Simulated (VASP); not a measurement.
CuO2: single point with PBE

CuO2:

```
Cu O
1.0
     4.18136    0.00000    0.00000
    -2.09068    3.62116    0.00000
     0.00000    0.00000    4.77931
Cu O
2 4
Direct
  0.00000 0.00000 0.50000
  0.00000 0.00000 0.00000
  0.33333 0.66667 0.64028
  0.66667 0.33333 0.64028
  0.66667 0.33333 0.35972
  0.33333 0.66667 0.35972
```

The cell was generated, and may not be a known phase.

* Program: VASP 6.6.1
* Task: single point
* Functional: PBE
* Potentials or basis: VASP PAW PBE potentials, release 64 (Cu, O)
* Cutoff: 520 eV
* k mesh: 6 × 6 × 4
* Occupations: gaussian, width 0.1 eV
* Spin: collinear spin
* Starting moments: [1.0, -1.0, 0.0, 0.0, 0.0, 0.0] μB

| Property | Result |
| --- | --- |
| Pressure | 1.0 GPa |
| Largest force | 0.450 eV/Å |
| Band gap on the k mesh | 0.10 eV |
| Net moment | 0.00 μB per cell |
| Valence electrons inside the program's atomic spheres | Cu 9.73, 9.78; O 4.85 |

Forces on the atoms (eV/Å):
```
Cu   0.000  0.000  0.000
Cu   0.000  0.000  0.000
O    0.000  0.000  0.450
O    0.000  0.000  0.450
O    0.000  0.000 -0.450
O    0.000  0.000 -0.450
```

Stress tensor (GPa, compression positive):
```
0.22 0.00 0.00
0.00 0.22 0.00
0.00 0.00 2.56
```

Levels at points of the mesh, in eV from the valence-band top:
Spin up:
| k point | band 20 | band 21 | band 22 | band 23 | band 24 | band 25 | band 26 | band 27 |
| --- | --- | --- | --- | --- | --- | --- | --- | --- |
| (0.00, 0.00, 0.00) | -1.00 | -0.81 | -0.81 | -0.25 | 0.44 | 0.44 | 4.00 | 5.13 |
| (0.50, 0.00, 0.00) | -0.84 | -0.81 | -0.78 | -0.04 | 0.42 | 0.84 | 5.20 | 5.21 |
| (0.00, 0.00, 0.50) | -1.06 | -0.89 | -0.78 | -0.78 | 0.31 | 0.31 | 0.67 | 5.88 |
| (0.50, 0.00, 0.50) | -1.07 | -1.04 | -1.04 | -0.16 | 0.47 | 1.70 | 2.33 | 3.29 |
Spin down:
| k point | band 19 | band 20 | band 21 | band 22 | band 23 | band 24 | band 25 | band 26 | band 27 | band 28 |
| --- | --- | --- | --- | --- | --- | --- | --- | --- | --- | --- |
| (0.00, 0.00, 0.00) | -1.03 | -1.00 | -0.81 | -0.81 | -0.25 | 0.44 | 0.44 | 4.00 | 5.13 | 6.41 |
| (0.50, 0.00, 0.00) | -0.96 | -0.84 | -0.81 | -0.78 | -0.04 | 0.42 | 0.84 | 5.20 | 5.21 | 6.37 |
| (0.00, 0.00, 0.50) | -1.06 | -1.06 | -0.89 | -0.78 | -0.78 | 0.31 | 0.31 | 0.67 | 5.88 | 6.26 |
| (0.50, 0.00, 0.50) | -1.13 | -1.07 | -1.04 | -1.04 | -0.16 | 0.47 | 1.70 | 2.33 | 3.29 | 5.81 |

Wall time 2.9 min on 1 thread of Intel Xeon 8481C (shared host), peak memory 0.25 GiB.

A k mesh can miss the band edges.
